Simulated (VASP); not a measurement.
Input of a VASP 6.6.1 run:

File POSCAR:

```
SrTe
1.0
    4.0789691265      0.0000000000      0.0000000000
    0.0000000000      4.0789691265      0.0000000000
    0.0000000000      0.0000000000      4.0789691265
Sr Te
1 1
Direct
    0.0000000000      0.0000000000      0.0000000000
    0.5000000000      0.5000000000      0.5000000000
```

INCAR.step1

```
SYSTEM = SrTe
PREC = Accurate ; ENCUT = 400
EDIFF = 1E-5 ; ISMEAR = 0
SIGMA = 0.01 ; LREAL = .False.
LASPH = .True. ; NELM = 120
ALGO = Normal ; ISIF = 2
LWAVE = .True. ; LCHARG = .False.
GGA = PE ; NBANDS = 15
GGA_COMPAT = .False.
```

The input INCAR.step2:

```
SYSTEM = SrTe
PREC = Accurate ; ENCUT = 400
EDIFF = 1E-6 ; ISMEAR = 0
SIGMA = 0.01 ; LREAL = .False.
LASPH = .True. ; NELM = 120
ALGO = Normal ; ISIF = 2
LWAVE = .False. ; LCHARG = .False.
GGA = PE ; LHFCALC = .True.
AEXX = 0.25 ; PRECFOCK = Normal
ISTART = 1 ; NBANDS = 15
GGA_COMPAT = .False.
```

File KPOINTS:

```
regular mesh
0
Gamma
  4 4 4
  0 0 0
```

Potentials or basis: VASP PAW PBE potentials, release 64 (Sr_sv, Te).

Command:

```sh
$ cat potpaw_PBE.64/Sr_sv/POTCAR potpaw_PBE.64/Te/POTCAR > POTCAR
$ cp INCAR.step1 INCAR
$ mpirun -np 1 vasp_std > vasp.out
$ cp INCAR.step2 INCAR
$ mpirun -np 1 vasp_std > vasp.out
```

(1) Predict the pressure.

(2) What does it give for the band gap on the k mesh?

Results:

(1) -0.2 GPa.

(2) 1.77 eV.

Caveat: the structure was generated, so it needn't be the stable form of SrTe; the PAW data sets were made with another functional, which shifts forces and pressure a little; spin-orbit coupling is left out, which moves the levels of the heavy elements.

Cost: the PBE0 single point behind this (2 atoms in its input) needed 8.6 min on one MPI rank of Intel Xeon 8259CL. The host was shared, so the time is rough.
